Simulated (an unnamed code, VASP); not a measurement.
## EuS: VASP beside the unnamed code

```xyz
2
Lattice="0.0000 2.9627 2.9627 2.9627 0.0000 2.9627 2.9627 2.9627 0.0000" Properties=species:S:1:pos:R:3 pbc="T T T"
Eu    0.0000    0.0000    0.0000
S     2.9627    2.9627    2.9627
```

Change from the starting cell: volume scaled by 1.04, PAW files.

Alike in both runs: task electric field gradients; functional PBE; k mesh 10 × 10 × 10; occupations fermi-dirac, width 0.08 eV; collinear spin.

```csv
,VASP,unnamed code
version,VASP 6.6.1,unnamed code
potentials or method,"VASP PAW PBE potentials, release 64 (Eu, S)","PAW with the unnamed code's default frozen-core files, scalar-relativistic"
plane-wave cutoff (eV),520,420
valence electrons in the cell,23,23
```

```tsv
	VASP	unnamed code	unnamed code less VASP
pressure (GPa)	-2.2	-1.9	+0.31
net moment per atom (μB)	3.48	3.48	+0.003
size of the moment on the site where the two differ most (μB)	6.57	6.74	+0.167
```

Site moments also hang on the region over which each program counts them.

Neither program's run includes spin-orbit coupling.

Run times:

- unnamed code: 13 s of wall time on 1 thread (processor not recorded), started by `dft run input.yaml --threads 1 --pin off --max-ram 3072MiB --backend cpu --events-out ev --progress --plain --runs-dir out`.

Each run was timed once on a shared host, so it is rough. A run may also have computed things that aren't shown. The unnamed code was a development build.
